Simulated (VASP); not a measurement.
**HfN: relaxation of cell and atoms with PBEsol**

HfN:

```xyz
2
Lattice="0.0000 2.2560 2.2560 2.2560 0.0000 2.2560 2.2560 2.2560 0.0000" Properties=species:S:1:pos:R:3 pbc="T T T"
Hf    0.0000    0.0000    0.0000
N     2.2560    2.2560    2.2560
```

```
Program                : VASP 6.6.1
Task                   : relaxation of cell and atoms
Functional             : PBEsol
Potentials or basis    : VASP PAW PBE potentials, release 64 (Hf_pv, N)
Cutoff                 : 600 eV
k mesh                 : 10 × 10 × 10
Occupations            : fermi-dirac, width 0.05 eV
Spin                   : no spin polarisation
Target pressure        : 30 GPa
Dipole correction      : no
Further INCAR settings : ALGO = Normal; EDIFF = 1e-07; IBRION = 2; EDIFFG = -0.005; NSW = 80; ISIF = 3
```

| Quantity | Value |
| --- | --- |
| Relaxed volume | 10.39 Å³/atom |
| Relaxed cell | a = 3.086 Å, b = 3.086 Å, c = 3.086 Å, α = 60.00°, β = 60.00°, γ = 60.00° |
| Space group after relaxing (to 0.1 Å) | Fm-3m (No. 225) |
| Energy change on relaxing (the run minimises the enthalpy) | +78.1 meV/atom |
| Ionic steps | 5 |
| Pressure after relaxing | 30.0 GPa |
| Band gap on the k mesh | zero (an odd number of electrons rules out a gap without spin polarisation) |

The path:
| step | energy change (eV) | largest force (eV/Å) | pressure (GPa) | volume (Å³) |
| --- | --- | --- | --- | --- |
| 1 | 0.0000 | 0.0000 | -4.18 | 22.96 |
| 2 | 3.5930 | 0.0000 | 230.50 | 15.75 |
| 3 | 0.1169 | 0.0000 | 25.58 | 21.00 |
| 4 | 0.1447 | 0.0000 | 28.76 | 20.84 |
| 5 | 0.1562 | 0.0000 | 30.01 | 20.77 |

Final structure:
```yaml
crystal:
  lattice:
    - [0.00000, 2.18190, 2.18190]
    - [2.18190, 0.00000, 2.18190]
    - [2.18190, 2.18190, 0.00000]
  atoms:
    - { symbol: Hf, position: [0.00000, 0.00000, 0.00000] }
    - { symbol: N, position: [0.50000, 0.50000, 0.50000] }
```

Levels at points of the mesh, in eV from the Fermi level:
| k point | band 5 | band 6 | band 7 | band 8 | band 9 | band 10 | band 11 |
| --- | --- | --- | --- | --- | --- | --- | --- |
| (0.00, 0.00, 0.00) | -3.13 | -3.13 | -3.13 | -0.47 | -0.47 | -0.47 | 2.17 |
| (0.50, 0.00, 0.00) | -9.56 | -6.76 | -6.76 | 3.76 | 4.24 | 4.24 | 4.95 |
| (0.50, 0.50, 0.00) | -5.34 | -4.37 | -3.72 | -3.72 | 4.65 | 6.37 | 6.37 |

Run time: 94 s on 1 thread of Intel Xeon 8259CL, with other jobs on the host, peak memory 0.18 GiB.

Caveat: the cell is relaxed towards a set pressure, so the run minimises the enthalpy, not the energy; the PAW data sets were made with another functional, which shifts forces and pressure a little; spin-orbit coupling is left out, which moves the levels of the heavy elements; an odd number of electrons without spin polarisation forces a metal; a magnetic or distorted state may lie lower.
